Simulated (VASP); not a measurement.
# TaSi31 (a cell with a defect) in VASP: relaxation of the atoms with PBEsol

Aim: the relaxation of the atoms of TaSi31 (a cell with a defect) with PBEsol.

All numbers are computed with VASP 6.6.1; they aren't measurements. Logs are shortened: lines on timing, memory, paths and dates and some standing lists are left out, and cuts for length are marked.

## Step 1: The cell of the first run

The cell holds a defect, 32 atoms: a = 9.412 Å, b = 9.412 Å, c = 9.412 Å, α = 109.47°, β = 109.47°, γ = 109.47°.

## Step 2: Relaxation of the atoms, PBEsol

Contents of INCAR:

```
SYSTEM = TaSi31
ALGO = Normal ; EDIFF = 1E-6
EDIFFG = -0.03 ; ENCUT = 520
GGA = PS ; IBRION = 2
ISIF = 2 ; ISMEAR = 0
KPAR = 2 ; LASPH = .True.
LCHARG = .False. ; LREAL = Auto
LWAVE = .False. ; NELECT = 134.0
NELM = 100 ; NSW = 60
PREC = Accurate ; SIGMA = 0.02
```

Contents of KPOINTS:

```
Automatic mesh
0
Gamma
  2 2 2
  0.5 0.5 0.5
```

Contents of POSCAR:

```
TaSi31
1.0
    5.4338340902     -5.4338340902      5.4338340902
   -5.4338340902      5.4338340902      5.4338340902
   -5.4338340902     -5.4338340902     -5.4338340902
Ta Si
1 31
Direct
    0.2500000000      0.0000000000      0.5000000000
    0.5013594475      0.0000000000      0.2465934038
    0.7500000000      0.0000000000      0.0000000000
   -0.0034065962      0.2513594475      0.5000000000
    0.2500000000      0.2513594475      0.2465934038
   -0.0034065962      0.0000000000      0.7513594475
    0.7500000000      0.5000000000      0.5000000000
    0.5034065962      0.2534065962      0.0047660436
    0.7547660436      0.2534065962      0.7534065962
   -0.0013594475      0.4952339564      0.2486405525
    0.5013594475      0.7465934038      0.5000000000
    0.2500000000      0.5000000000      0.0000000000
    0.7452339564      0.7486405525      0.2486405525
    0.5034065962      0.5047660436      0.7534065962
   -0.0013594475      0.7486405525     -0.0047660436
    0.2500000000      0.7465934038      0.7513594475
    0.2500000000      0.0000000000      0.7641778501
    0.5141778501      0.0000000000      0.5000000000
    0.7508235274      0.0000000000      0.2487090799
    0.0021144475      0.2512909201      0.7512909201
    0.2500000000      0.2641778501      0.5000000000
   -0.0012909201      0.0000000000      0.0008235274
    0.7491764726      0.4991764726      0.7478855525
    0.5012909201      0.2512909201      0.2521144475
    0.7491764726      0.2478855525     -0.0008235274
   -0.0012909201      0.5008235274      0.5000000000
    0.5012909201      0.7521144475      0.7512909201
    0.2500000000      0.5008235274      0.2487090799
    0.7508235274      0.7487090799      0.5000000000
    0.4978855525      0.4991764726     -0.0008235274
   -0.0141778501      0.7358221499      0.2358221499
    0.2500000000      0.7487090799      0.0008235274
```

Potentials or basis: VASP PAW PBE potentials, release 64 (Ta_pv, Si).

Launch:

```console
$ cat potpaw_PBE.64/Ta_pv/POTCAR potpaw_PBE.64/Si/POTCAR > POTCAR
$ mpirun -np 4 vasp_std > vasp.out
```

OUTCAR:

```text
SYSTEM = TaSi31
   EDIFF = 1E-6
   EDIFFG = -0.03
   ENCUT = 520
   GGA = PS
   IBRION = 2
   ISIF = 2
   ISMEAR = 0
   LASPH = .True.
   LREAL = Auto
   NELECT = 134.0
   NELM = 100
   NSW = 60
   PREC = Accurate

 ion  position               nearest neighbor table
   1  0.250  0.000  0.500-  17 2.49  18 2.49  21 2.49  31 2.49
   2  0.501  0.000  0.247-  19 2.34  18 2.35  24 2.35  32 2.35
   3  0.750  0.000  0.000-  19 2.34  22 2.34  25 2.34  27 2.34
   4  0.997  0.251  0.500-  26 2.34  21 2.35  19 2.35  20 2.35
   5  0.250  0.251  0.247-  28 2.34  21 2.35  24 2.35  22 2.35
   6  0.997  0.000  0.751-  22 2.34  17 2.35  20 2.35  29 2.35
[... 24 lines left out ...]
  31  0.986  0.736  0.236-  10 2.35  13 2.35  15 2.35   1 2.49
  32  0.250  0.749  0.001-  12 2.34  16 2.34   2 2.35  15 2.35

  LATTYP: Found a body centered cubic cell.
 ALAT       =    10.8676681804

  Lattice vectors:

 A1 = (   5.4338340902,  -5.4338340902,   5.4338340902)
 A2 = (  -5.4338340902,   5.4338340902,   5.4338340902)
 A3 = (  -5.4338340902,  -5.4338340902,  -5.4338340902)

Analysis of symmetry for initial positions (statically):
=====================================================================
 Subroutine PRICEL returns:
 Original cell was already a primitive cell.

 Routine SETGRP: Setting up the symmetry group for a
 body centered cubic supercell.

 Subroutine GETGRP returns: Found 24 space group operations
 (whereof  2 operations were pure point group operations)
 out of a pool of 48 trial point group operations.

The static configuration has the point symmetry C_1h.
 The point group associated with its full space group is T_d .

Analysis of symmetry for dynamics (positions and initial velocities):
=====================================================================
 Subroutine PRICEL returns:
 Original cell was already a primitive cell.

 Routine SETGRP: Setting up the symmetry group for a
 body centered cubic supercell.

 Subroutine GETGRP returns: Found 24 space group operations
 (whereof  2 operations were pure point group operations)
 out of a pool of 48 trial point group operations.

The dynamic configuration has the point symmetry C_1h.
 The point group associated with its full space group is T_d .

 Subroutine INISYM returns: Found 24 space group operations
 (whereof  2 operations are pure point group operations),
 and found     1 'primitive' translations

----------------------------------------------------------------------------------------

                                     Primitive cell

  volume of cell :     641.7696

  direct lattice vectors                    reciprocal lattice vectors
     5.433834090 -5.433834090  5.433834090     0.000000000 -0.092016059  0.092016059
    -5.433834090  5.433834090  5.433834090    -0.092016059  0.000000000  0.092016059
    -5.433834090 -5.433834090 -5.433834090    -0.092016059 -0.092016059  0.000000000

  length of vectors
     9.411676724  9.411676724  9.411676724     0.130130359  0.130130359  0.130130359

  position of ions in fractional coordinates (direct lattice)
     0.250000000  0.000000000  0.500000000
     0.501359448  0.000000000  0.246593404
     0.750000000  0.000000000  0.000000000
     0.996593404  0.251359448  0.500000000
     0.250000000  0.251359448  0.246593404
     0.996593404  0.000000000  0.751359448
[... 24 lines left out ...]
     0.985822150  0.735822150  0.235822150
     0.250000000  0.748709080  0.000823527

  ion indices of the primitive-cell ions
   primitive index   ion index
                 1           1
                 2           2
                 3           3
                 4           4
                 5           5
                 6           6
[... 24 lines left out ...]
                31          31
                32          32

----------------------------------------------------------------------------------------

 KPOINTS: Automatic mesh

Automatic generation of k-mesh.
 Grid dimensions read from file:
 generate k-points for:    2    2    2

 Generating k-lattice:

  Cartesian coordinates                     Fractional coordinates (reciprocal lattice)
     0.000000000 -0.046008030  0.046008030     0.500000000  0.000000000  0.000000000
    -0.046008030  0.000000000  0.046008030     0.000000000  0.500000000  0.000000000
    -0.046008030 -0.046008030  0.000000000     0.000000000  0.000000000  0.500000000

  Length of vectors
     0.065065180  0.065065180  0.065065180

  Shift w.r.t. Gamma in fractional coordinates (k-lattice)
     0.500000000  0.500000000  0.500000000

 Subroutine IBZKPT returns following result:
 ===========================================

 Found      2 irreducible k-points:

 Following reciprocal coordinates:
            Coordinates               Weight
  0.250000  0.250000  0.250000      2.000000
 -0.250000  0.250000  0.250000      6.000000
   k-points           NKPTS =      2   k-points in BZ     NKDIM =      2   number of bands    NBANDS=     84
   number of dos      NEDOS =    301   number of ions     NIONS =     32
   total plane-waves  NPLWV = 343000
   dimension x,y,z NGX =    70 NGY =   70 NGZ =   70
   dimension x,y,z NGXF=   140 NGYF=  140 NGZF=  140
   ions per type =               1  31
   NGX,Y,Z   is equivalent  to a cutoff of  12.36, 12.36, 12.36 a.u.
   NGXF,Y,Z  is equivalent  to a cutoff of  24.73, 24.73, 24.73 a.u.
 SYSTEM =  TaSi31
   PREC   = accura    normal or accurate (medium, high low for compatibility)
   ISTART =      0    job   : 0-new  1-cont  2-samecut
   ICHARG =      2    charge: 1-file 2-atom 10-const
   ISPIN  =      1    spin polarized calculation?
   LNONCOLLINEAR =      F non collinear calculations
   LSORBIT =      F    spin-orbit coupling
   LASPH  =      T    aspherical Exc in radial PAW
   ENCUT  =  520.0 eV  38.22 Ry    6.18 a.u.  17.50 17.50 17.50*2*pi/ulx,y,z
   NELM   =    100;   NELMIN=  2; NELMDL= -5     # of ELM steps
   EDIFF  = 0.1E-05   stopping-criterion for ELM
   LREAL  =      T    real-space projection
   EDIFFG = -.3E-01   stopping-criterion for IOM
   NSW    =     60    number of steps for IOM
   IBRION =      2    ionic relax: 0-MD 1-quasi-New 2-CG
   NFREE  =      1    steps in history (QN), initial steepest desc. (CG)
   ISIF   =      2    stress and relaxation
   ISYM   =      2    0-nonsym 1-usesym 2-fastsym
   POTIM  = 0.5000    time-step for ionic-motion
   TEBEG  =    0.0;   TEEND  =   0.0 temperature during run
   PSTRESS=    0.0 pullay stress
   NELECT =     134.0000    total number of electrons
   NUPDOWN=      -1.0000    fix difference up-down
   EMIN   =  10.00;   EMAX   =-10.00  energy-range for DOS
   EFERMI =   0.00;   METHOD = LEGACY
   ISMEAR =     0;   SIGMA  =   0.02  broadening in eV -4-tet -1-fermi 0-gaus
   EFERMI_NEDOS =   21; number of points for ismear=-14 and -15
   IALGO  =     38    algorithm
   IMIX   =      4    mixing-type and parameters
     AMIX     =   0.40;   BMIX     =  1.00
     AMIX_MAG =   1.60;   BMIX_MAG =  1.00
  volume/ion in A,a.u.               =      20.06       135.34
  Fermi-wavevector in a.u.,A,eV,Ry     =   0.971218  1.835336 12.833892  0.943264
  Thomas-Fermi vector in A             =   2.101417
   LORBIT       =      0    0 simple, 1 ext, 2 COOP (PROOUT), +10 PAW based schemes
   GGA     = PS    functional components
   LHFCALC =     F    Hartree Fock is set to
   AEXX    =    0.0000 exact exchange contribution
   IVDW    =     0    specifies the selected vdW correction
   LEPSILON=     F    determine dielectric tensor
   LRPA    =     F    only Hartree local field effects (RPA)
 conjugate gradient relaxation of ions
 non-spin polarized calculation
 Gauss-broadening in eV      SIGMA  =   0.02
  energy-cutoff  :      520.00
  volume of cell :      641.77
 maximum number of plane-waves:     17304
 NGX is ok and might be reduce to    70

--------------------------------------- Ionic step        1  -------------------------------------------

 number of electron     134.0000000 magnetization

 Free energy of the ion-electron system (eV)
  ---------------------------------------------------
  ext. energy  EPLUGINS =         0.00000000
  ---------------------------------------------------
  free energy    TOTEN  =      -192.74340602 eV

  energy without entropy =     -192.74340602  energy(sigma->0) =     -192.74340602

------------------------ aborting loop because EDIFF is reached ----------------------------------------

  FORCE on cell =-STRESS in cart. coord.  units (eV):
  Direction    XX          YY          ZZ          XY          YZ          ZX
  --------------------------------------------------------------------------------------
  -------------------------------------------------------------------------------------
  Total       -3.5772420     -3.5772420     -3.5772420      0.0000000      0.0000000     -0.0000000
  in kB       -8.9305826     -8.9305826     -8.9305826      0.0000000      0.0000000     -0.0000000
  external PRESSURE =      -8.9305826 kB  Pullay stress =       0.0000000 kB
[... 183 lines left out ...]
  energy  without entropy=     -192.7529329599  energy(sigma->0) =     -192.75293296

--------------------------------------- Ionic step        4  -------------------------------------------

 number of electron     134.0000001 magnetization

 Free energy of the ion-electron system (eV)
  ---------------------------------------------------
  ext. energy  EPLUGINS =         0.00000000
  ---------------------------------------------------
  free energy    TOTEN  =      -192.75460154 eV

  energy without entropy =     -192.75460154  energy(sigma->0) =     -192.75460154

 E-fermi :   5.1860     XC(G=0):  -9.5996

 val. band max:        5.0159619908   @ k =  -0.2500   0.2500   0.2500
 cond. band min:       5.6973982628   @ k =   0.2500   0.2500   0.2500
 fundamental gap:      0.6814362720
 Fermi energy:         5.1860079547

 k-point     1 :       0.2500    0.2500    0.2500
  band No.  band energies     occupation
      1     -29.1073      2.00000
      2     -29.1073      2.00000
      3     -29.1073      2.00000
      4      -5.4616      2.00000
      5      -5.4616      2.00000
      6      -5.4616      2.00000
[... 71 lines left out ...]
     78       7.2749      0.00000
     79       7.3360      0.00000

 k-point     2 :      -0.2500    0.2500    0.2500
  band No.  band energies     occupation
      1     -29.1073      2.00000
      2     -29.1073      2.00000
      3     -29.1073      2.00000
      4      -5.9307      2.00000
      5      -4.9396      2.00000
      6      -4.9225      2.00000
[... 71 lines left out ...]
     78       7.8448      0.00000
     79       7.9253      0.00000
 [bands above 79 left out]

------------------------ aborting loop because EDIFF is reached ----------------------------------------

  FORCE on cell =-STRESS in cart. coord.  units (eV):
  Direction    XX          YY          ZZ          XY          YZ          ZX
  --------------------------------------------------------------------------------------
  -------------------------------------------------------------------------------------
  Total       -3.8359292     -3.8359292     -3.8359292     -0.0000000      0.0000000      0.0000000
  in kB       -9.5763950     -9.5763950     -9.5763950     -0.0000000      0.0000000      0.0000000
  external PRESSURE =      -9.5763950 kB  Pullay stress =       0.0000000 kB
[... 47 lines left out ...]
  FREE ENERGIE OF THE ION-ELECTRON SYSTEM (eV)
  ---------------------------------------------------
  free  energy   TOTEN  =      -192.7546015377 eV

  energy  without entropy=     -192.7546015377  energy(sigma->0) =     -192.75460154

 reached required accuracy - stopping structural energy minimisation
```

Wall time 2.3 min (4 MPI ranks of Intel Xeon 6975P-C (Granite Rapids), shared host); peak memory 0.49 GiB.

What came out:

```yaml
Free_energy: -192.7546 eV
Energy_gained_by_relaxing: 0.3 meV/atom
Ionic_steps: 4
Largest_force_after_relaxing: 0.025 eV/Å
```

Forces on the atoms (eV/Å):
```
Ta   0.000  0.000  0.000
Si   0.006  0.014  0.006
Si   0.000  0.000  0.000
Si  -0.006  0.006 -0.014
Si   0.014  0.006  0.006
Si  -0.006  0.014 -0.006
Si   0.000  0.000  0.000
Si  -0.006 -0.006  0.014
Si  -0.014 -0.006  0.006
Si   0.006 -0.014 -0.006
Si   0.006 -0.006 -0.014
Si   0.000  0.000  0.000
Si  -0.014  0.006 -0.006
Si  -0.006 -0.014  0.006
Si   0.006  0.006  0.014
Si   0.014 -0.006 -0.006
Si  -0.003 -0.003 -0.003
Si   0.003 -0.003  0.003
Si  -0.003  0.025 -0.003
Si  -0.025  0.003 -0.003
Si  -0.003  0.003  0.003
Si   0.003  0.025  0.003
Si  -0.003 -0.003  0.025
Si   0.003  0.003  0.025
Si  -0.003 -0.025  0.003
Si   0.003 -0.003 -0.025
Si   0.003 -0.025 -0.003
Si   0.025 -0.003 -0.003
Si  -0.003  0.003 -0.025
Si  -0.025 -0.003  0.003
Si   0.003  0.003 -0.003
Si   0.025  0.003  0.003
```

The path:
```tsv
step	energy change (eV)	largest force (eV/Å)	pressure (GPa)
1	0.0000	0.1990	-0.89
2	-0.0093	0.0664	-0.94
3	-0.0095	0.0503	-0.95
4	-0.0112	0.0250	-0.96
```

Final structure:
```
Ta Si
1.0
     5.43383   -5.43383    5.43383
    -5.43383    5.43383    5.43383
    -5.43383   -5.43383   -5.43383
Ta Si
1 31
Direct
  0.25000 0.00000 0.50000
  0.50075 0.00000 0.24592
  0.75000 0.00000 0.00000
  0.99592 0.25075 0.50000
  0.25000 0.25075 0.24592
  0.99592 0.00000 0.75075
  0.75000 0.50000 0.50000
  0.50408 0.25408 0.00483
  0.75483 0.25408 0.75408
  0.99925 0.49517 0.24925
  0.50075 0.74592 0.50000
  0.25000 0.50000 0.00000
  0.74517 0.74925 0.24925
  0.50408 0.50483 0.75408
  0.99925 0.74925 0.99517
  0.25000 0.74592 0.75075
  0.25000 0.00000 0.76575
  0.51575 0.00000 0.50000
  0.75092 0.00000 0.24885
  0.00207 0.25115 0.75115
  0.25000 0.26575 0.50000
  0.99885 0.00000 0.00092
  0.74908 0.49908 0.74793
  0.50115 0.25115 0.25207
  0.74908 0.24793 0.99908
  0.99885 0.50092 0.50000
  0.50115 0.75207 0.75115
  0.25000 0.50092 0.24885
  0.75092 0.74885 0.50000
  0.49793 0.49908 0.99908
  0.98425 0.73425 0.23425
  0.25000 0.74885 0.00092
```

Caveat: the cell carries a net charge on a neutralising background, which shifts energy and pressure; the cell is charged against a uniform background, so pressure and absolute levels hang on convention; the PAW data sets were made with another functional, which shifts forces and pressure a little; spin-orbit coupling is left out, which moves the levels of the heavy elements.
